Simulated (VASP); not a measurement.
Wanted: the native input for a VASP 6.6.1 run.

- Task: single point
- Functional: PBE
- Potentials or basis: VASP PAW PBE potentials, release 64 (Ba_sv, Mn_pv, Li_sv, F)
- Cutoff: 750 eV
- k mesh: 4 × 4 × 2
- Occupations: fermi-dirac, width 0.0391 eV
- Spin: no spin polarisation
- Dipole correction: no
- Further INCAR settings: ALGO = Normal; EDIFF = 1e-06; NBANDS = 43

The structure of BaLiMnF lies in POSCAR:

```
BaLiMnF
1.0
    4.0973319764      0.0000000000      0.0000000000
    0.0000000000      4.0973319764      0.0000000000
    0.0000000000      0.0000000000      9.5700149791
Ba Mn Li F
2 2 2 2
Direct
    0.2500000000      0.2500000000      0.3268479812
    0.7500000000      0.7500000000      0.6731520188
    0.2500000000      0.7500000000      0.0000000000
    0.7500000000      0.2500000000      0.0000000000
    0.7500000000      0.7500000000      0.1442574857
    0.2500000000      0.2500000000      0.8557425143
    0.2500000000      0.7500000000      0.5000000000
    0.7500000000      0.2500000000      0.5000000000
```

The input as run:

INCAR

```
PREC     = Accurate       # precision mode
ENCUT    = 750            # plane-wave cutoff, eV
EDIFF    = 1E-6           # SCF threshold, eV
ISMEAR   = -1             # smearing method
SIGMA    = 0.0391         # smearing width, eV
LREAL    = F              # projectors in reciprocal space
LASPH    = T              # aspherical terms in the spheres
NELM     = 120            # most SCF steps
ALGO     = Normal         # electronic algorithm
ISIF     = 2              # what is computed and relaxed
LWAVE    = F              # write WAVECAR
LCHARG   = T              # write CHGCAR
GGA      = PE             # functional
LELF     = T              # ELF
LVHAR    = T            
NBANDS   = 43             # bands
GGA_COMPAT= F
```

KPOINTS

```
regular mesh
0
Gamma
  4 4 2
```

Potentials or basis: VASP PAW PBE potentials, release 64 (Ba_sv, Mn_pv, Li_sv, F).

Launch:

```sh
$ cat potpaw_PBE.64/Ba_sv/POTCAR potpaw_PBE.64/Mn_pv/POTCAR potpaw_PBE.64/Li_sv/POTCAR potpaw_PBE.64/F/POTCAR > POTCAR
$ mpirun -np 1 vasp_std > vasp.out
```

It gave:

```yaml
Pressure: 0.6 GPa
Largest_force: 0.134 eV/Å
Band_gap_on_the_k_mesh: zero (bands 33 and 34 overlap by 0.57 eV)
```

Caveat: the k points lie up to 0.38 Å⁻¹ apart, too coarse for converged energies and pressures of a metal; spin-orbit coupling is left out, which moves the levels of the heavy elements; the run has no spin polarisation.

Wall time 5.8 min on 1 thread of Intel Xeon 8259CL (shared host), peak memory 0.46 GiB.
